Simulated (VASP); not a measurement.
Input of a VASP 6.6.1 run:

File INCAR:

```
SYSTEM = AcP
PREC = Accurate
ENCUT = 520
EDIFF = 1E-7
ISMEAR = 0
SIGMA = 0.05
LREAL = .False.
LASPH = .True.
NELM = 100
ALGO = Fast
ISIF = 2
LWAVE = .False.
LCHARG = .True.
GGA = PE
LELF = .True.
LVHAR = .True.
NBANDS = 15
```

The input KPOINTS:

```
regular mesh
0
Gamma
  6 6 6
  0 0 0
```

Contents of POSCAR:

```
AcP
1.0
    0.0000000000      3.3441620458      3.3441620458
    3.3441620458      0.0000000000      3.3441620458
    3.3441620458      3.3441620458      0.0000000000
Ac P
1 1
Direct
    0.5000000000      0.5000000000      0.5000000000
    0.0000000000      0.0000000000      0.0000000000
```

Potentials or basis: VASP PAW PBE potentials, release 64 (Ac, P).

The run is started by

```sh
$ cat potpaw_PBE.64/Ac/POTCAR potpaw_PBE.64/P/POTCAR > POTCAR
$ mpirun -np 1 vasp_std > vasp.out
```

(1) Estimate the pressure.

(2) Estimate the band gap on the k mesh.

Results:

(1) -8.3 GPa.

(2) 0.36 eV (least direct gap 0.62 eV).

Caveat: the cell stands under tension; spin-orbit coupling is left out, which moves the levels of the heavy elements.

Timing: the PBE single point behind this (2 atoms in its input) took 48 s of wall time on one MPI rank of Intel Xeon Platinum 8488C (Sapphire Rapids). The host was shared with other jobs.
